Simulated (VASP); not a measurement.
Set up this calculation in VASP 6.6.1, as the native input.

```yaml
Task: single point
Functional: LDA
Potentials_or_basis: VASP PAW LDA potentials, release 64 (Au)
Cutoff: 520 eV
k_mesh: 2 × 3 × 1
Occupations: fermi-dirac, width 0.1 eV
Spin: no spin polarisation
Dipole_correction: no
Further_INCAR_settings: LREAL = Auto; ALGO = Normal; EDIFF = 1e-06; NBANDS = 102
```

The structure of Au lies in POSCAR:

```
Au
1.0
    8.1600000000      0.0000000000      0.0000000000
    0.0000000000      5.7699910000      0.0000000000
    0.0000000000      0.0000000000     15.3274940000
Au
16
Direct
    0.2500000000      0.2500003899      0.0652422373
    0.7500000000      0.2500003899      0.0652422373
    0.2500000000      0.7500011698      0.0652422373
    0.7500000000      0.7500011698      0.0652422373
   -0.0003186275     -0.0055979290      0.1393965641
    0.5045465686      0.0082495796      0.1407927480
   -0.0039093137      0.4979557160      0.1360300647
    0.4915441176      0.4869504996      0.1324286932
    0.2732475490      0.2012134854      0.2554951253
    0.7817647059      0.1841770637      0.2653988969
    0.2821200980      0.6713008738      0.2441234033
    0.7882475490      0.6564828264      0.2757332673
    0.0443995098     -0.0722878077      0.3199414073
    0.5066911765     -0.0917852385      0.3173773873
    0.0227941176      0.4444374350      0.3350254125
    0.5199142157      0.4325483350      0.3329180882
```

These files were run (other wordings do the same):

INCAR

```
PREC = Accurate ; ENCUT = 520
EDIFF = 1E-6 ; ISMEAR = -1
SIGMA = 0.1 ; LREAL = Auto
LASPH = True ; NELM = 60
ALGO = Normal ; ISIF = 2
LWAVE = False ; LCHARG = False
NBANDS = 102
```

KPOINTS

```
regular mesh
0
Gamma
  2 3 1
```

Potentials or basis: VASP PAW LDA potentials, release 64 (Au).

Command:

```console
$ cat potpaw_LDA.64/Au/POTCAR > POTCAR
$ mpirun -np 1 vasp_std > vasp.out
```

Results of the run:

```yaml
Largest_force: 2.970 eV/Å
Band_gap_on_the_k_mesh: zero (bands 88 and 89 overlap by 0.37 eV)
```

Caveat: the k points lie up to 0.38 Å⁻¹ apart; the atoms stand as in a frame of molecular dynamics; spin-orbit coupling is left out, which moves the levels of the heavy elements.

It took 8.4 min on 1 thread of Intel(R) Xeon(R) Platinum 8488C (Sapphire Rapids), with other jobs on the host, peak memory 0.62 GiB.
